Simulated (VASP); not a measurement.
# Fe2PbO (P6/mmm) in VASP: relaxation of cell and atoms with PBE

Aim: the relaxation of cell and atoms of Fe2PbO with PBE.

All numbers are computed with VASP 6.6.1; they aren't measurements. Logs are shortened: lines on timing, memory, paths and dates and some standing lists are left out, and cuts for length are marked.

**1. The cell of the first run**

It takes space group P6/mmm (No. 191, hexagonal). Conventional cell: a = 4.824 Å, b = 4.824 Å, c = 3.810 Å, α = 90.00°, β = 90.00°, γ = 120.00°. Within 3.9 Å of Fe (site symmetry -6m2) lie 5 Fe at 2.78 to 3.81 Å and 3 O at 2.78 Å and 6 Pb at 3.37 Å. Within 2.5 Å of Pb (site symmetry 6/mmm) lie 2 O at 1.91 Å. O (site symmetry 6/mmm) has 2 Pb at 1.91 Å within 2.5 Å.

The cell was generated, and may not be a known phase.

**2. Relaxation of cell and atoms, PBE, collinear spin, ferromagnetic start**

INCAR reads:

```
SYSTEM = Fe2PbO
  ALGO = Normal
  EDIFF = 1E-7
  EDIFFG = -0.08
  ENCUT = 600
  GGA = PE
  GGA_COMPAT = .False.
  IBRION = 2
  ISIF = 3
  ISMEAR = 0
  ISPIN = 2
  LASPH = .True.
  LCHARG = .False.
  LMAXMIX = 4
  LORBIT = 11
  LREAL = .False.
  LWAVE = .False.
  MAGMOM = 4 4 0 0
  NELM = 200
  NELMIN = 4
  NSW = 36
  PREC = Accurate
  SIGMA = 0.2
```

KPOINTS reads:

```
k-points
0
Gamma
  5 5 5
  0 0 0
```

POSCAR reads:

```
Fe2PbO
1.0
    4.8235320300      0.0000000000      0.0000000000
   -2.4117660200      4.1773012800      0.0000000000
    0.0000000000      0.0000000000      3.8101094200
Fe Pb O
2 1 1
Direct
    0.3333333300      0.6666666700      0.5000000000
    0.6666666700      0.3333333300      0.5000000000
    0.0000000000      0.0000000000      0.0000000000
    0.0000000000      0.0000000000      0.5000000000
```

Potentials or basis: VASP PAW PBE potentials, release 64 (Fe, Pb_d, O).

The run is started by

```bash
cat potpaw_PBE.64/Fe/POTCAR potpaw_PBE.64/Pb_d/POTCAR potpaw_PBE.64/O/POTCAR > POTCAR
mpirun -np 1 vasp_std > vasp.out
```

OUTCAR:

```text
SYSTEM = Fe2PbO
   EDIFF = 1E-7
   EDIFFG = -0.08
   ENCUT = 600
   GGA = PE
   IBRION = 2
   ISIF = 3
   ISMEAR = 0
   ISPIN = 2
   LASPH = .True.
   LORBIT = 11
   LREAL = .False.
   NELM = 200
   NELMIN = 4
   NSW = 36
   PREC = Accurate

 ion  position               nearest neighbor table
   1  0.333  0.667  0.500-   2 2.78   2 2.78   2 2.78   3 3.37   3 3.37   3 3.37   3 3.37   3 3.37
                             3 3.37
   2  0.667  0.333  0.500-   1 2.78   1 2.78   1 2.78   3 3.37   3 3.37   3 3.37   3 3.37   3 3.37
                             3 3.37
   3  0.000  0.000  0.000-   4 1.91   4 1.91   1 3.37   1 3.37   2 3.37   2 3.37   2 3.37   2 3.37
                             1 3.37   1 3.37   2 3.37   2 3.37   1 3.37   1 3.37
   4  0.000  0.000  0.500-   3 1.91   3 1.91

  LATTYP: Found a hexagonal cell.
 ALAT       =     4.8235320300
 C/A-ratio  =     0.7899003047

  Lattice vectors:

 A1 = (   4.8235320300,   0.0000000000,   0.0000000000)
 A2 = (  -2.4117660200,   4.1773012800,   0.0000000000)
 A3 = (   0.0000000000,   0.0000000000,   3.8101094200)

Analysis of symmetry for initial positions (statically):
=====================================================================
 Subroutine PRICEL returns:
 Original cell was already a primitive cell.

 Routine SETGRP: Setting up the symmetry group for a
 hexagonal supercell.

 Subroutine GETGRP returns: Found 24 space group operations
 (whereof 24 operations were pure point group operations)
 out of a pool of 24 trial point group operations.

The static configuration has the point symmetry D_6h.

Analysis of symmetry for dynamics (positions and initial velocities):
=====================================================================
 Subroutine PRICEL returns:
 Original cell was already a primitive cell.

 Routine SETGRP: Setting up the symmetry group for a
 hexagonal supercell.

 Subroutine GETGRP returns: Found 24 space group operations
 (whereof 24 operations were pure point group operations)
 out of a pool of 24 trial point group operations.

The dynamic configuration has the point symmetry D_6h.

Analysis of structural, dynamic, and magnetic symmetry:
=====================================================================
 Subroutine PRICEL returns:
 Original cell was already a primitive cell.

 Routine SETGRP: Setting up the symmetry group for a
 hexagonal supercell.

 Subroutine GETGRP returns: Found 24 space group operations
[... 86 lines left out ...]
   NGXF,Y,Z  is equivalent  to a cutoff of  27.57, 27.57, 26.18 a.u.
 SYSTEM =  Fe2PbO
   PREC   = accura    normal or accurate (medium, high low for compatibility)
   ISTART =      0    job   : 0-new  1-cont  2-samecut
   ICHARG =      2    charge: 1-file 2-atom 10-const
   ISPIN  =      2    spin polarized calculation?
   LNONCOLLINEAR =      F non collinear calculations
   LSORBIT =      F    spin-orbit coupling
   LASPH  =      T    aspherical Exc in radial PAW
   ENCUT  =  600.0 eV  44.10 Ry    6.64 a.u.   9.63  9.63  7.61*2*pi/ulx,y,z
   NELM   =    200;   NELMIN=  4; NELMDL= -5     # of ELM steps
   EDIFF  = 0.1E-06   stopping-criterion for ELM
   LREAL  =      F    real-space projection
   EDIFFG = -.8E-01   stopping-criterion for IOM
   NSW    =     36    number of steps for IOM
   IBRION =      2    ionic relax: 0-MD 1-quasi-New 2-CG
   NFREE  =      1    steps in history (QN), initial steepest desc. (CG)
   ISIF   =      3    stress and relaxation
   ISYM   =      2    0-nonsym 1-usesym 2-fastsym
   POTIM  = 0.5000    time-step for ionic-motion
   TEBEG  =    0.0;   TEEND  =   0.0 temperature during run
   PSTRESS=    0.0 pullay stress
   NELECT =      36.0000    total number of electrons
   NUPDOWN=      -1.0000    fix difference up-down
   EMIN   =  10.00;   EMAX   =-10.00  energy-range for DOS
   EFERMI =   0.00;   METHOD = LEGACY
   ISMEAR =     0;   SIGMA  =   0.20  broadening in eV -4-tet -1-fermi 0-gaus
   EFERMI_NEDOS =   21; number of points for ismear=-14 and -15
   IALGO  =     38    algorithm
   IMIX   =      4    mixing-type and parameters
     AMIX     =   0.40;   BMIX     =  1.00
     AMIX_MAG =   1.60;   BMIX_MAG =  1.00
  volume/ion in A,a.u.               =      19.19       129.52
  Fermi-wavevector in a.u.,A,eV,Ry     =   1.271870  2.403487 22.009523  1.617654
  Thomas-Fermi vector in A             =   2.404780
   LORBIT       =     11    0 simple, 1 ext, 2 COOP (PROOUT), +10 PAW based schemes
   GGA     = PE    functional components
   LHFCALC =     F    Hartree Fock is set to
   AEXX    =    0.0000 exact exchange contribution
   IVDW    =     0    specifies the selected vdW correction
   LEPSILON=     F    determine dielectric tensor
   LRPA    =     F    only Hartree local field effects (RPA)
 conjugate gradient relaxation of ions
 spin polarized calculation
 Gauss-broadening in eV      SIGMA  =   0.20
  energy-cutoff  :      600.00
  volume of cell :       76.77
 maximum number of plane-waves:      2595
 NGX is ok and might be reduce to    40

--------------------------------------- Ionic step        1  -------------------------------------------

 number of electron      35.9999994 magnetization       6.0433271

 Free energy of the ion-electron system (eV)
  ---------------------------------------------------
  ext. energy  EPLUGINS =         0.00000000
  ---------------------------------------------------
  free energy    TOTEN  =       -19.52005499 eV

  energy without entropy =      -19.43773670  energy(sigma->0) =      -19.47889585

 E-fermi :   4.5878     XC(G=0): -10.2829

 val. band max:        4.5707039082   @ k =   0.4000   0.2000   0.4000
 cond. band min:       4.6060363829   @ k =   0.0000   0.0000   0.4000
 fundamental gap:      0.0353324747
 Fermi energy:         4.5877936132
[... 2058 lines left out ...]
--------------------------------------- Ionic step        9  -------------------------------------------

 number of electron      35.9999982 magnetization       3.3475918

 Free energy of the ion-electron system (eV)
  ---------------------------------------------------
  ext. energy  EPLUGINS =         0.00000000
  ---------------------------------------------------
  free energy    TOTEN  =       -23.62364597 eV

  energy without entropy =      -23.54905780  energy(sigma->0) =      -23.58635188

 E-fermi :   6.1119     XC(G=0): -11.1213

 val. band max:        6.0744150924   @ k =   0.4000   0.0000   0.2000
 cond. band min:       6.1159420642   @ k =   0.4000   0.2000   0.4000
 fundamental gap:      0.0415269718
 Fermi energy:         6.1119168895
[... 904 lines left out ...]
  FREE ENERGIE OF THE ION-ELECTRON SYSTEM (eV)
  ---------------------------------------------------
  free  energy   TOTEN  =       -23.6236459698 eV

  energy  without entropy=      -23.5490577989  energy(sigma->0) =      -23.58635188

 reached required accuracy - stopping structural energy minimisation

 total charge

# of ion       s       p       d       tot
------------------------------------------
    1        0.420   0.388   6.442   7.250
    2        0.420   0.388   6.442   7.250
    3        1.422   0.593   9.839  11.854
    4        1.594   3.329   0.000   4.924
--------------------------------------------------
tot          3.857   4.698  22.723  31.278

 magnetization (x)

# of ion       s       p       d       tot
------------------------------------------
    1        0.018  -0.009   1.660   1.670
    2        0.018  -0.009   1.660   1.670
    3       -0.001  -0.041  -0.003  -0.045
    4        0.002   0.033   0.000   0.035
--------------------------------------------------
tot          0.038  -0.025   3.317   3.329
```

OSZICAR:

```text
N       E                     dE             d eps       ncg     rms          rms(c)
DAV:   1     0.376230938015E+03    0.37623E+03   -0.17781E+04  1560   0.175E+03
DAV:   2     0.259079181612E+02   -0.35032E+03   -0.33645E+03  1560   0.414E+02
DAV:   3    -0.218495545687E+02   -0.47757E+02   -0.44139E+02  2330   0.160E+02
[... 135 lines left out ...]
DAV:   6    -0.236236490297E+02    0.38384E-04   -0.22388E-04  1766   0.143E-01    0.274E-02
DAV:   7    -0.236236454139E+02    0.36158E-05   -0.22119E-05  2260   0.471E-02    0.123E-02
DAV:   8    -0.236236456332E+02   -0.21929E-06   -0.68172E-06  2064   0.239E-02    0.718E-03
DAV:   9    -0.236236459317E+02   -0.29854E-06   -0.11058E-06  2206   0.935E-03    0.178E-03
DAV:  10    -0.236236459698E+02   -0.38051E-07   -0.96559E-08   858   0.395E-03
   9 F= -.23623646E+02 E0= -.23586352E+02  d E =-.143562E+01  mag=     3.3473
```

CONTCAR:

```text
Fe2PbO
   1.00000000000000
     3.7981756185170017    0.0000000010746864   -0.0000000000000000
    -1.8990878122649262    3.2893165756455360   -0.0000000000000000
     0.0000000000000000   -0.0000000000000000    5.1467356805384146
  Fe              Pb              O
     2     1     1
Direct
     0.3333333300000021    0.6666666699999979    0.5000000000000000
     0.6666666699999979    0.3333333300000021    0.5000000000000000
     0.0000000000000000    0.0000000000000000    0.0000000000000000
     0.0000000000000000    0.0000000000000000    0.5000000000000000

  0.00000000E+00  0.00000000E+00  0.00000000E+00
  0.00000000E+00  0.00000000E+00  0.00000000E+00
  0.00000000E+00  0.00000000E+00  0.00000000E+00
  0.00000000E+00  0.00000000E+00  0.00000000E+00
```

Run time: 13 min. Hardware: 1 thread of Oxide Virtual Turin-like, shared host; peak memory 0.26 GiB.

What came out:

* Free energy: -23.6236 eV
* Relaxed volume: 16.08 Å³/atom
* Relaxed cell: a = 3.798 Å, b = 3.798 Å, c = 5.147 Å, α = 90.00°, β = 90.00°, γ = 120.00°
* Space group after relaxing (to 0.1 Å): P6/mmm (No. 191)
* Energy gained by relaxing: 1025.9 meV/atom
* Ionic steps: 9
* Pressure after relaxing: -0.1 GPa
* Net moment: 3.35 μB per cell
* Site moments: Fe +1.67; Pb -0.04; O +0.04 μB
* Valence electrons inside the program's atomic spheres: Fe 7.25; Pb 11.85; O 4.92

The path:
| step | energy change (eV) | largest force (eV/Å) | pressure (GPa) | volume (Å³) |
| --- | --- | --- | --- | --- |
| 1 | 0.0000 | 0.0000 | 9.54 | 76.77 |
| 2 | -2.6145 | 0.0000 | -9.77 | 87.59 |
| 3 | -2.6680 | 0.0000 | -10.47 | 88.45 |
| 4 | -3.8112 | 0.0000 | -4.39 | 72.85 |
| 5 | -4.0072 | 0.0000 | -4.14 | 68.25 |
| 6 | -3.8602 | 0.0000 | 11.52 | 59.37 |
| 7 | -4.0894 | 0.0000 | -2.03 | 65.63 |
| 8 | -4.1011 | 0.0000 | 0.92 | 63.69 |
| 9 | -4.1036 | 0.0000 | -0.13 | 64.30 |

Final structure:
```cif
data_structure
_symmetry_space_group_name_H-M 'P 1'
_symmetry_Int_Tables_number 1
_cell_length_a 3.7982
_cell_length_b 3.7982
_cell_length_c 5.1467
_cell_angle_alpha 90.000
_cell_angle_beta 90.000
_cell_angle_gamma 120.000
_cell_volume 64.30
loop_
_atom_site_label
_atom_site_type_symbol
_atom_site_fract_x
_atom_site_fract_y
_atom_site_fract_z
_atom_site_occupancy
Fe1 Fe 0.33333 0.66667 0.50000 1
Fe2 Fe 0.66667 0.33333 0.50000 1
Pb1 Pb 0.00000 0.00000 0.00000 1
O1 O 0.00000 0.00000 0.50000 1
```

Caveat: the volume moved by over 15 % at a fixed basis, so the end points are rough; spin-orbit coupling is left out, which moves the levels of the heavy elements; the run started ferromagnetic, and an antiferromagnetic order may lie lower in energy.
